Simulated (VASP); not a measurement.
# MgO (Immm) in VASP: notebook

MgO is run at these levels: PBE; tasks: single point.

All numbers are computed with VASP 6.6.1; they aren't measurements. Logs are shortened: lines on timing, memory, paths and dates and some standing lists are left out, and cuts for length are marked.

## 1. The cell of the first run

The structure is orthorhombic, space group Immm (No. 71). Conventional cell: a = 2.967 Å, b = 2.997 Å, c = 4.217 Å, α = 90.00°, β = 90.00°, γ = 90.00°. Mg (site symmetry mmm) has 6 O at 2.11 Å within 2.8 Å. O (site symmetry mmm) has 6 Mg at 2.11 Å within 2.8 Å.

## 2. Single point, PBE

INCAR reads:

```
PREC = Accurate ; ENCUT = 840
EDIFF = 1E-6 ; ISMEAR = -1
SIGMA = 0.02 ; LREAL = False
LASPH = True ; NELM = 120
ALGO = Normal ; ISIF = 2
LWAVE = False ; LCHARG = False
GGA = PE ; NBANDS = 15
GGA_COMPAT = False
```

KPOINTS reads:

```
regular mesh
0
Gamma
  8 8 8
```

POSCAR reads:

```
MgO
1.0
   -0.0105425000      2.1085000000      2.1085000000
    2.1085000000     -0.0105425000      2.1085000000
    2.0979575000      2.0979575000      0.0000000000
Mg O
1 1
Direct
    0.0000000000      0.0000000000      0.0000000000
    0.5000000000      0.5000000000      0.5000000000
```

Potentials or basis: VASP PAW PBE potentials, release 64 (Mg_sv, O).

On the command line:

```bash
$ cat potpaw_PBE.64/Mg_sv/POTCAR potpaw_PBE.64/O/POTCAR > POTCAR
$ mpirun -np 1 vasp_std > vasp.out
```

OUTCAR:

```text
PREC = Accurate
   ENCUT = 840
   EDIFF = 1E-6
   ISMEAR = -1
   LREAL = False
   LASPH = True
   NELM = 120
   ISIF = 2
   GGA = PE

 ion  position               nearest neighbor table
   1  0.000  0.000  0.000-   2 2.11   2 2.11   2 2.11   2 2.11   2 2.11   2 2.11
   2  0.500  0.500  0.500-   1 2.11   1 2.11   1 2.11   1 2.11   1 2.11   1 2.11

  LATTYP: Found a body centered orthorhombic cell.
 ALAT       =     2.9669599498
 B/A-ratio  =     1.0100502513
 C/A-ratio  =     1.4213201632

  Lattice vectors:

 A1 = (   0.0105425000,  -2.1085000000,  -2.1085000000)
 A2 = (  -0.0105425000,   2.1085000000,  -2.1085000000)
 A3 = (   2.1085000000,  -0.0105425000,   2.1085000000)

Analysis of symmetry for initial positions (statically):
=====================================================================
 Subroutine PRICEL returns:
 Original cell was already a primitive cell.

 Routine SETGRP: Setting up the symmetry group for a
 body centered orthorhombic supercell.

 Subroutine GETGRP returns: Found  8 space group operations
 (whereof  8 operations were pure point group operations)
 out of a pool of  8 trial point group operations.

The static configuration has the point symmetry D_2h.

Analysis of symmetry for dynamics (positions and initial velocities):
=====================================================================
 Subroutine PRICEL returns:
 Original cell was already a primitive cell.

 Routine SETGRP: Setting up the symmetry group for a
 body centered orthorhombic supercell.

 Subroutine GETGRP returns: Found  8 space group operations
 (whereof  8 operations were pure point group operations)
 out of a pool of  8 trial point group operations.

The dynamic configuration has the point symmetry D_2h.

 Subroutine INISYM returns: Found  8 space group operations
 (whereof  8 operations are pure point group operations),
 and found     1 'primitive' translations

----------------------------------------------------------------------------------------

                                     Primitive cell

  volume of cell :      18.7474

  direct lattice vectors                    reciprocal lattice vectors
    -0.010542500  2.108500000  2.108500000    -0.235955626  0.235955626  0.237135404
     2.108500000 -0.010542500  2.108500000     0.235955626 -0.235955626  0.237135404
     2.097957500  2.097957500  0.000000000     0.238327040  0.238327040 -0.237135404

  length of vectors
[... 90 lines left out ...]
   POTIM  = 0.5000    time-step for ionic-motion
   TEBEG  =    0.0;   TEEND  =   0.0 temperature during run
   PSTRESS=    0.0 pullay stress
   NELECT =      16.0000    total number of electrons
   NUPDOWN=      -1.0000    fix difference up-down
   EMIN   =  10.00;   EMAX   =-10.00  energy-range for DOS
   EFERMI =   0.00;   METHOD = LEGACY
   ISMEAR =    -1;   SIGMA  =   0.02  broadening in eV -4-tet -1-fermi 0-gaus
   EFERMI_NEDOS =   21; number of points for ismear=-14 and -15
   IALGO  =     38    algorithm
   IMIX   =      4    mixing-type and parameters
     AMIX     =   0.40;   BMIX     =  1.00
     AMIX_MAG =   1.60;   BMIX_MAG =  1.00
  volume/ion in A,a.u.               =       9.37        63.26
  Fermi-wavevector in a.u.,A,eV,Ry     =   1.552869  2.934497 32.809121  2.411402
  Thomas-Fermi vector in A             =   2.657182
   LORBIT       =      0    0 simple, 1 ext, 2 COOP (PROOUT), +10 PAW based schemes
   GGA     = PE    functional components
   LHFCALC =     F    Hartree Fock is set to
   AEXX    =    0.0000 exact exchange contribution
   IVDW    =     0    specifies the selected vdW correction
   LEPSILON=     F    determine dielectric tensor
   LRPA    =     F    only Hartree local field effects (RPA)
 non-spin polarized calculation
  energy-cutoff  :      840.00
  volume of cell :       18.75
 maximum number of plane-waves:      1052
   NGX = 15   NGY = 15   NGZ = 13

 number of electron      15.9999995 magnetization

 Free energy of the ion-electron system (eV)
  ---------------------------------------------------
  ext. energy  EPLUGINS =         0.00000000
  ---------------------------------------------------
  free energy    TOTEN  =       -11.87595027 eV

  energy without entropy =      -11.87595027  energy(sigma->0) =      -11.87595027

 E-fermi :   3.4762     XC(G=0): -11.3736

 val. band max:        2.9283160379   @ k =   0.0000   0.0000   0.0000
 cond. band min:       7.5954077281   @ k =   0.0000   0.0000   0.0000
 fundamental gap:      4.6670916902
 Fermi energy:         3.4761831819

 k-point     1 :       0.0000    0.0000    0.0000
  band No.  band energies     occupation
      1     -69.3900      2.00000
      2     -36.1171      2.00000
      3     -36.1153      2.00000
      4     -36.1135      2.00000
      5     -14.3400      2.00000
      6       2.8536      2.00000
      7       2.8903      2.00000
      8       2.9283      2.00000
      9       7.5954      0.00000
     10      18.5318      0.00000
     11      18.6781      0.00000
     12      18.8230      0.00000
     13      22.5784      0.00000
     14      24.3577      0.00000
[... 401 lines left out ...]
      2     -36.1476      2.00000
      3     -36.1244      2.00000
      4     -36.1226      2.00000
      5     -13.7894      2.00000
      6       0.6234      2.00000
      7       2.4062      2.00000
      8       2.4344      2.00000
      9      10.1045      0.00000
     10      15.1417      0.00000
     11      19.3049      0.00000
     12      19.7136      0.00000
     13      20.9344      0.00000
     14      24.7680      0.00000
     15      26.9727      0.00000

 [... further k-points ...]

------------------------ aborting loop because EDIFF is reached ----------------------------------------

  FORCE on cell =-STRESS in cart. coord.  units (eV):
  Direction    XX          YY          ZZ          XY          YZ          ZX
  --------------------------------------------------------------------------------------
  -------------------------------------------------------------------------------------
  Total        0.4915505      0.4915505      0.4889761      0.1697751      0.0000000      0.0000000
  in kB       42.0086532     42.0086532     41.7886408     14.5092412      0.0000000      0.0000000
  external PRESSURE =      41.9353157 kB  Pullay stress =       0.0000000 kB

 VOLUME and BASIS-vectors are now :
 -----------------------------------------------------------------------------
  energy-cutoff  :      840.00
  volume of cell :       18.75
      direct lattice vectors                 reciprocal lattice vectors
    -0.010542500  2.108500000  2.108500000    -0.235955626  0.235955626  0.237135404
     2.108500000 -0.010542500  2.108500000     0.235955626 -0.235955626  0.237135404
     2.097957500  2.097957500  0.000000000     0.238327040  0.238327040 -0.237135404

 POSITION                                       TOTAL-FORCE (eV/Angst)
 -----------------------------------------------------------------------------------
      0.00000      0.00000      0.00000         0.000000      0.000000     -0.000000
      2.09796      2.09796      2.10850         0.000000      0.000000      0.000000
 -----------------------------------------------------------------------------------
    total drift:                                0.000000      0.000000      0.000000

  FREE ENERGIE OF THE ION-ELECTRON SYSTEM (eV)
  ---------------------------------------------------
  free  energy   TOTEN  =       -11.8759502659 eV

  energy  without entropy=      -11.8759502659  energy(sigma->0) =      -11.87595027
```

Run time: 46 s. Hardware: 1 thread of AMD EPYC 7R43 (Zen 3), shared host; peak memory 0.15 GiB.

What came out:

```yaml
Free_energy: -11.8760 eV
Pressure: 4.2 GPa
Band_gap_on_the_k_mesh: 4.67 eV
```

Levels at points of the mesh, in eV from the valence-band top:
| k point | band 5 | band 6 | band 7 | band 8 | band 9 | band 10 | band 11 | band 12 |
| --- | --- | --- | --- | --- | --- | --- | --- | --- |
| (0.00, 0.00, 0.00) | -17.27 | -0.07 | -0.04 | 0.00 | 4.67 | 15.60 | 15.75 | 15.89 |
| (0.50, 0.00, 0.00) | -15.98 | -4.65 | -0.69 | -0.65 | 7.88 | 12.48 | 16.28 | 16.38 |
| (0.50, 0.50, 0.00) | -15.75 | -4.08 | -1.43 | -1.31 | 9.07 | 9.94 | 13.03 | 18.80 |
| (0.00, 0.00, 0.50) | -15.95 | -4.61 | -0.73 | -0.69 | 7.81 | 12.59 | 16.14 | 16.24 |
| (0.50, 0.00, 0.50) | -15.75 | -4.08 | -1.37 | -1.37 | 9.08 | 9.93 | 13.03 | 18.90 |

Caveat: the cell stands under pressure.

## 3. Single point, PBE

INCAR reads:

```
SYSTEM = MgO
  PREC = Accurate
  ENCUT = 840
  EDIFF = 1E-6
  ISMEAR = -1
  SIGMA = 0.02
  LREAL = .False.
  LASPH = .True.
  NELM = 120
  ALGO = Normal
  ISIF = 2
  LWAVE = .False.
  LCHARG = .False.
  GGA = PE
  NBANDS = 15
  GGA_COMPAT = .False.
```

KPOINTS reads:

```
regular mesh
0
Gamma
  8 8 8
  0 0 0
```

POSCAR reads:

```
MgO
1.0
    0.0070283333      2.1085000000      2.1085000000
    2.1085000000      0.0070283333      2.1085000000
    2.1155283333      2.1155283333      0.0000000000
Mg O
1 1
Direct
    0.0000000000      0.0000000000      0.0000000000
    0.5000000000      0.5000000000      0.5000000000
```

Potentials or basis: VASP PAW PBE potentials, release 64 (Mg_sv, O).

On the command line:

```bash
$ cat potpaw_PBE.64/Mg_sv/POTCAR potpaw_PBE.64/O/POTCAR > POTCAR
$ mpirun -np 1 vasp_std > vasp.out
```

Wall time 26 s (1 thread of Intel Xeon Platinum 8488C (Sapphire Rapids), shared host); peak memory 0.18 GiB.

It converged, with:

| Property | Result |
| --- | --- |
| Free energy | -11.8764 eV |
| Pressure | 4.2 GPa |
| Band gap on the k mesh | 4.68 eV |

Stress tensor (GPa, compression positive):
```
 4.19 -0.97  0.00
-0.97  4.19  0.00
 0.00  0.00  4.18
```

Levels at points of the mesh, in eV from the valence-band top:
```csv
k point,band 4,band 5,band 6,band 7,band 8,band 9,band 10,band 11,band 12,band 13
"(0.00, 0.00, 0.00)",-39.03,-17.26,-0.05,-0.03,0.00,4.68,15.66,15.76,15.86,19.66
"(0.50, 0.00, 0.00)",-39.04,-15.94,-4.61,-0.70,-0.68,7.84,12.59,16.19,16.26,20.84
"(0.50, 0.50, 0.00)",-39.06,-15.74,-4.06,-1.40,-1.32,9.09,9.95,13.04,18.85,18.98
"(0.00, 0.00, 0.50)",-39.04,-15.96,-4.63,-0.68,-0.65,7.88,12.52,16.29,16.35,20.90
"(0.50, 0.00, 0.50)",-39.06,-15.74,-4.06,-1.36,-1.36,9.10,9.94,13.04,18.91,18.92
```

Caveat: the cell stands under pressure.
